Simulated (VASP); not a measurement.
# TePb (Fm-3m) in VASP: single point with r2SCAN+rVV10

Aim: the single point of TePb with r2SCAN+rVV10.

Everything below comes from runs of VASP 6.6.1. Logs are shortened: lines on timing, memory, paths and dates and some standing lists are left out, and cuts for length are marked.

### 1 The cell of the first run

It takes space group Fm-3m (No. 225, cubic). Conventional cell: a = 6.492 Å, b = 6.492 Å, c = 6.492 Å, α = 90.00°, β = 90.00°, γ = 90.00°. Pb (site symmetry m-3m) has 6 Te at 3.25 Å within 4.3 Å. Within 4.3 Å of Te (site symmetry m-3m) lie 6 Pb at 3.25 Å.

### 2 Single point, r2SCAN+rVV10

POSCAR reads:

```
TePb
1.0
    0.0000000000      3.2461026493      3.2461026493
    3.2461026493      0.0000000000      3.2461026493
    3.2461026493      3.2461026493      0.0000000000
Pb Te
1 1
Direct
    0.0000000000      0.0000000000      0.0000000000
    0.5000000000      0.5000000000      0.5000000000
```

INCAR.step1 reads:

```
ALGO = Normal
EDIFF = 1E-5
ENCUT = 550
GGA = PE
GGA_COMPAT = F
ISMEAR = 0
LASPH = T
LCHARG = F
LREAL = F
LWAVE = T
NBANDS = 17
NELM = 120
PREC = Accurate
SIGMA = 0.02
```

INCAR.step2 reads:

```
ALGO = Normal
BPARAM = 11.95
CPARAM = 0.0093
EDIFF = 1E-6
ENCUT = 550
GGA_COMPAT = F
ISIF = 2
ISMEAR = 0
ISTART = 1
IVDW_NL = 2
LASPH = T
LCHARG = F
LMIXTAU = T
LREAL = F
LUSE_VDW = T
LWAVE = F
METAGGA = R2SCAN
NBANDS = 17
NELM = 120
PREC = Accurate
SIGMA = 0.02
```

KPOINTS reads:

```
k-points
0
Gamma
  8 8 8
```

Potentials or basis: VASP PAW PBE potentials, release 64 (Pb_d, Te).

Started as:

```bash
$ cat potpaw_PBE.64/Pb_d/POTCAR potpaw_PBE.64/Te/POTCAR > POTCAR
$ cp INCAR.step1 INCAR
$ mpirun -np 1 vasp_std > vasp.out
$ cp INCAR.step2 INCAR
$ mpirun -np 1 vasp_std > vasp.out
```

OUTCAR:

```text
BPARAM = 11.95
   EDIFF = 1E-6
   ENCUT = 550
   ISIF = 2
   ISMEAR = 0
   ISTART = 1
   IVDW_NL = 2
   LASPH = T
   LREAL = F
   METAGGA = R2SCAN
   NELM = 120
   PREC = Accurate

 ion  position               nearest neighbor table
   1  0.000  0.000  0.000-   2 3.25   2 3.25   2 3.25   2 3.25   2 3.25   2 3.25
   2  0.500  0.500  0.500-   1 3.25   1 3.25   1 3.25   1 3.25   1 3.25   1 3.25

  LATTYP: Found a face centered cubic cell.
 ALAT       =     6.4922052986

  Lattice vectors:

 A1 = (   0.0000000000,   3.2461026493,   3.2461026493)
 A2 = (   3.2461026493,   0.0000000000,   3.2461026493)
 A3 = (   3.2461026493,   3.2461026493,   0.0000000000)

Analysis of symmetry for initial positions (statically):
=====================================================================
 Subroutine PRICEL returns:
 Original cell was already a primitive cell.

 Routine SETGRP: Setting up the symmetry group for a
 face centered cubic supercell.

 Subroutine GETGRP returns: Found 48 space group operations
 (whereof 48 operations were pure point group operations)
 out of a pool of 48 trial point group operations.

The static configuration has the point symmetry O_h .

Analysis of symmetry for dynamics (positions and initial velocities):
=====================================================================
 Subroutine PRICEL returns:
 Original cell was already a primitive cell.

 Routine SETGRP: Setting up the symmetry group for a
 face centered cubic supercell.

 Subroutine GETGRP returns: Found 48 space group operations
 (whereof 48 operations were pure point group operations)
 out of a pool of 48 trial point group operations.

The dynamic configuration has the point symmetry O_h .

 Subroutine INISYM returns: Found 48 space group operations
 (whereof 48 operations are pure point group operations),
 and found     1 'primitive' translations

----------------------------------------------------------------------------------------

                                     Primitive cell

  volume of cell :      68.4096

  direct lattice vectors                    reciprocal lattice vectors
     0.000000000  3.246102649  3.246102649    -0.154030865  0.154030865  0.154030865
     3.246102649  0.000000000  3.246102649     0.154030865 -0.154030865  0.154030865
     3.246102649  3.246102649  0.000000000     0.154030865  0.154030865 -0.154030865

  length of vectors
     4.590682391  4.590682391  4.590682391     0.266789285  0.266789285  0.266789285

  position of ions in fractional coordinates (direct lattice)
     0.000000000  0.000000000  0.000000000
     0.500000000  0.500000000  0.500000000

  ion indices of the primitive-cell ions
   primitive index   ion index
                 1           1
                 2           2

----------------------------------------------------------------------------------------

 KPOINTS: k-points

Automatic generation of k-mesh.
 Grid dimensions read from file:
 generate k-points for:    8    8    8

 Generating k-lattice:

  Cartesian coordinates                     Fractional coordinates (reciprocal lattice)
    -0.019253858  0.019253858  0.019253858     0.125000000  0.000000000  0.000000000
     0.019253858 -0.019253858  0.019253858     0.000000000  0.125000000  0.000000000
     0.019253858  0.019253858 -0.019253858     0.000000000  0.000000000  0.125000000

  Length of vectors
     0.033348661  0.033348661  0.033348661

  Shift w.r.t. Gamma in fractional coordinates (k-lattice)
     0.000000000  0.000000000  0.000000000

 Subroutine IBZKPT returns following result:
 ===========================================

 Found     29 irreducible k-points:

 Following reciprocal coordinates:
            Coordinates               Weight
  0.000000  0.000000  0.000000      1.000000
  0.125000  0.000000  0.000000      8.000000
  0.250000  0.000000  0.000000      8.000000
  0.375000  0.000000  0.000000      8.000000
  0.500000  0.000000  0.000000      4.000000
  0.125000  0.125000  0.000000      6.000000
[... 16 lines left out ...]
  0.500000  0.250000  0.125000     48.000000
 -0.375000  0.250000  0.125000     24.000000
 [... further k-points ...]
   k-points           NKPTS =     29   k-points in BZ     NKDIM =     29   number of bands    NBANDS=     17
   number of dos      NEDOS =    301   number of ions     NIONS =      2
   total plane-waves  NPLWV =  46656
   dimension x,y,z NGX =    36 NGY =   36 NGZ =   36
   dimension x,y,z NGXF=    72 NGYF=   72 NGZF=   72
   ions per type =               1   1
   NGX,Y,Z   is equivalent  to a cutoff of  13.04, 13.04, 13.04 a.u.
   NGXF,Y,Z  is equivalent  to a cutoff of  26.07, 26.07, 26.07 a.u.
 SYSTEM =  unknown system
   PREC   = accura    normal or accurate (medium, high low for compatibility)
   ISTART =      1    job   : 0-new  1-cont  2-samecut
   ICHARG =      0    charge: 1-file 2-atom 10-const
   ISPIN  =      1    spin polarized calculation?
   LNONCOLLINEAR =      F non collinear calculations
   LSORBIT =      F    spin-orbit coupling
   LASPH  =      T    aspherical Exc in radial PAW
   ENCUT  =  550.0 eV  40.42 Ry    6.36 a.u.   8.78  8.78  8.78*2*pi/ulx,y,z
   NELM   =    120;   NELMIN=  2; NELMDL=  0     # of ELM steps
   EDIFF  = 0.1E-05   stopping-criterion for ELM
   LREAL  =      F    real-space projection
   EDIFFG = 0.1E-04   stopping-criterion for IOM
   NSW    =      0    number of steps for IOM
   IBRION =     -1    ionic relax: 0-MD 1-quasi-New 2-CG
   NFREE  =      0    steps in history (QN), initial steepest desc. (CG)
   ISIF   =      2    stress and relaxation
   ISYM   =      2    0-nonsym 1-usesym 2-fastsym
   POTIM  = 0.5000    time-step for ionic-motion
   TEBEG  =    0.0;   TEEND  =   0.0 temperature during run
   PSTRESS=    0.0 pullay stress
   NELECT =      20.0000    total number of electrons
   NUPDOWN=      -1.0000    fix difference up-down
   EMIN   =  10.00;   EMAX   =-10.00  energy-range for DOS
   EFERMI =   0.00;   METHOD = LEGACY
   ISMEAR =     0;   SIGMA  =   0.02  broadening in eV -4-tet -1-fermi 0-gaus
   EFERMI_NEDOS =   21; number of points for ismear=-14 and -15
   IALGO  =     38    algorithm
   IMIX   =      4    mixing-type and parameters
     AMIX     =   0.40;   BMIX     =  1.00
     AMIX_MAG =   1.60;   BMIX_MAG =  1.00
  volume/ion in A,a.u.               =      34.20       230.83
  Fermi-wavevector in a.u.,A,eV,Ry     =   1.086540  2.053264 16.062633  1.180570
  Thomas-Fermi vector in A             =   2.222680
   LORBIT       =      0    0 simple, 1 ext, 2 COOP (PROOUT), +10 PAW based schemes
   METAGGA = R2SCAN    functional components
   LHFCALC =     F    Hartree Fock is set to
   AEXX    =    0.0000 exact exchange contribution
   IVDW_NL    =     2    kernel type
   BPARAM     =11.9500
   IVDW    =     0    specifies the selected vdW correction
   LEPSILON=     F    determine dielectric tensor
   LRPA    =     F    only Hartree local field effects (RPA)
 non-spin polarized calculation
 Gauss-broadening in eV      SIGMA  =   0.02
  energy-cutoff  :      550.00
  volume of cell :       68.41
 maximum number of plane-waves:      2044
   NGX = 17   NGY = 17   NGZ = 17

 number of electron      20.0000003 magnetization

 Free energy of the ion-electron system (eV)
  ---------------------------------------------------
  ext. energy  EPLUGINS =         0.00000000
  ---------------------------------------------------
  free energy    TOTEN  =       -82.14289704 eV

  energy without entropy =      -82.14289704  energy(sigma->0) =      -82.14289704

 E-fermi :   5.4403     XC(G=0):  -9.7980

 val. band max:        5.3128124170   @ k =   0.5000   0.0000   0.0000
 cond. band min:       6.3331156457   @ k =   0.5000   0.0000   0.0000
 fundamental gap:      1.0203032287
 Fermi energy:         5.4403308169

 k-point     1 :       0.0000    0.0000    0.0000
  band No.  band energies     occupation
      1     -12.0038      2.00000
      2     -12.0038      2.00000
      3     -11.9922      2.00000
      4     -11.9922      2.00000
      5     -11.9922      2.00000
      6      -7.0847      2.00000
[... 9 lines left out ...]
     16      11.4898      0.00000
     17      13.0927      0.00000

 k-point     2 :       0.1250    0.0000    0.0000
  band No.  band energies     occupation
      1     -12.0057      2.00000
      2     -12.0057      2.00000
      3     -11.9918      2.00000
      4     -11.9902      2.00000
      5     -11.9902      2.00000
      6      -6.9463      2.00000
[... 9 lines left out ...]
     16      11.7908      0.00000
     17      14.1873      0.00000

 k-point     3 :       0.2500    0.0000    0.0000
  band No.  band energies     occupation
      1     -12.0111      2.00000
      2     -12.0111      2.00000
      3     -11.9910      2.00000
      4     -11.9844      2.00000
      5     -11.9844      2.00000
      6      -6.5484      2.00000
[... 9 lines left out ...]
     16      12.6116      0.00000
     17      16.1083      0.00000

 k-point     4 :       0.3750    0.0000    0.0000
  band No.  band energies     occupation
      1     -12.0169      2.00000
      2     -12.0169      2.00000
      3     -11.9902      2.00000
      4     -11.9783      2.00000
      5     -11.9783      2.00000
      6      -5.9769      2.00000
[... 9 lines left out ...]
     16      13.8649      0.00000
     17      16.4831      0.00000
[... 343 lines left out ...]
      1     -12.0268      2.00000
      2     -12.0052      2.00000
      3     -11.9932      2.00000
      4     -11.9805      2.00000
      5     -11.9794      2.00000
      6      -6.2189      2.00000
[... 9 lines left out ...]
     16      14.4340      0.00000
     17      14.7703      0.00000

 k-point    23 :       0.5000    0.2500    0.1250
  band No.  band energies     occupation
      1     -12.0325      2.00000
      2     -12.0098      2.00000
      3     -11.9897      2.00000
      4     -11.9792      2.00000
      5     -11.9753      2.00000
      6      -5.7105      2.00000
[... 9 lines left out ...]
     16      14.6786      0.00000
     17      15.8886      0.00000

 k-point    24 :      -0.3750    0.2500    0.1250
  band No.  band energies     occupation
      1     -12.0343      2.00000
      2     -12.0123      2.00000
      3     -11.9863      2.00000
      4     -11.9809      2.00000
      5     -11.9732      2.00000
      6      -5.4078      2.00000
[... 9 lines left out ...]
     16      15.5629      0.00000
     17      16.0183      0.00000

 [... further k-points ...]
[... 5 lines left out ...]
  --------------------------------------------------------------------------------------
  -------------------------------------------------------------------------------------
  Total        0.0579728      0.0579728      0.0579728      0.0000000      0.0000000      0.0000000
  in kB        1.3577444      1.3577444      1.3577444      0.0000000      0.0000000      0.0000000
  external PRESSURE =       1.3577444 kB  Pullay stress =       0.0000000 kB

 VOLUME and BASIS-vectors are now :
 -----------------------------------------------------------------------------
  energy-cutoff  :      550.00
  volume of cell :       68.41
      direct lattice vectors                 reciprocal lattice vectors
     0.000000000  3.246102649  3.246102649    -0.154030865  0.154030865  0.154030865
     3.246102649  0.000000000  3.246102649     0.154030865 -0.154030865  0.154030865
     3.246102649  3.246102649  0.000000000     0.154030865  0.154030865 -0.154030865

 POSITION                                       TOTAL-FORCE (eV/Angst)
 -----------------------------------------------------------------------------------
      0.00000      0.00000      0.00000        -0.000000      0.000000     -0.000000
      3.24610      3.24610      3.24610         0.000000     -0.000000      0.000000
 -----------------------------------------------------------------------------------
    total drift:                               -0.000000      0.000000      0.000000

  FREE ENERGIE OF THE ION-ELECTRON SYSTEM (eV)
  ---------------------------------------------------
  free  energy   TOTEN  =       -82.1428970391 eV

  energy  without entropy=      -82.1428970391  energy(sigma->0) =      -82.14289704
```

It took 5.5 min on 1 thread of Intel Xeon 8481C, shared host; peak memory 0.41 GiB.

Results:

| Item | Value |
| --- | --- |
| Free energy | -82.1429 eV |
| Pressure | 0.1 GPa |
| Band gap on the k mesh | 1.02 eV |

Caveat: the PAW data sets were made with another functional, which shifts forces and pressure a little; spin-orbit coupling is left out, which moves the levels of the heavy elements. A k mesh can miss the band edges.
